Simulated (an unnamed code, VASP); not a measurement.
## One calculation of W, two programs

Contents of INCAR:

```
ALGO = Normal
EDIFF = 1E-8
ENCUT = 400
GGA = CA
GGA_COMPAT = F
ISIF = 2
ISMEAR = -1
LASPH = T
LCHARG = F
LEFG = T
LREAL = F
LWAVE = F
NBANDS = 13
NELM = 120
PREC = Accurate
SIGMA = 0.05
```

File KPOINTS:

```
k-points
0
Gamma
  14 14 14
```

POSCAR

```
W
1.0
    0.0000000000      2.0025642044      2.0025642044
    2.0025642044      0.0000000000      2.0025642044
    2.0025642044      2.0025642044      0.0000000000
W
1
Direct
    0.0000000000      0.0000000000      0.0000000000
```

Input for the unnamed code:

```yaml
crystal:
  lattice:
    - [0.0, 2.0025642044, 2.0025642044]
    - [2.0025642044, 0.0, 2.0025642044]
    - [2.0025642044, 2.0025642044, 0.0]
  atoms:
    - { symbol: W, position: [0.0, 0.0, 0.0] }
kpoints:
  mp_grid: { grid: [14, 14, 14] }
scf:
  occupations: { method: fermi_dirac, width: 0.05 }
hamiltonian:
  xc: lda
  pseudopotentials: { kind: paw }
output:
  forces: true
  stress: true
  eigenvalues: true
  efg: { contact_densities: true }
  write_density: true
  write_potential: true
  elf: true
  volumetric_format: npy
```

Change from the starting cell: functional lda, volume scaled by 0.96, PAW files.

Alike in both runs: task electric field gradients; functional LDA; k mesh 14 × 14 × 14; occupations fermi-dirac, width 0.05 eV; no spin polarisation.

|  | VASP | unnamed code |
| --- | --- | --- |
| version | VASP 6.6.1 | unnamed code |
| potentials or method | VASP PAW LDA potentials, release 64 (W_sv) | PAW with the unnamed code's default frozen-core files, scalar-relativistic |
| plane-wave cutoff (eV) | 400 | 420 |
| valence electrons in the cell | 14 | 14 |

VASP gave:

```
pressure (GPa) : -5.4
```

Problem. Estimate the unnamed code's values.

Solution. Pressure (GPa): -7.1.

LDA's correlation is that of Perdew and Zunger in VASP and of Perdew and Wang (1992) in the unnamed code.

Neither program's run includes spin-orbit coupling.

Time and hardware:

- unnamed code: 2.9 s of wall time on 1 thread of an Arm Neoverse V1, started by `dft run input.yaml --threads 1 --pin off --max-ram 2048MiB --backend cpu --events-out ev --progress --plain --runs-dir out`.

Each time is that of a single run on a host shared with other jobs, which can slow it. A time includes anything else that the run computed. The unnamed code was a development build. These times show the scale of the cost.
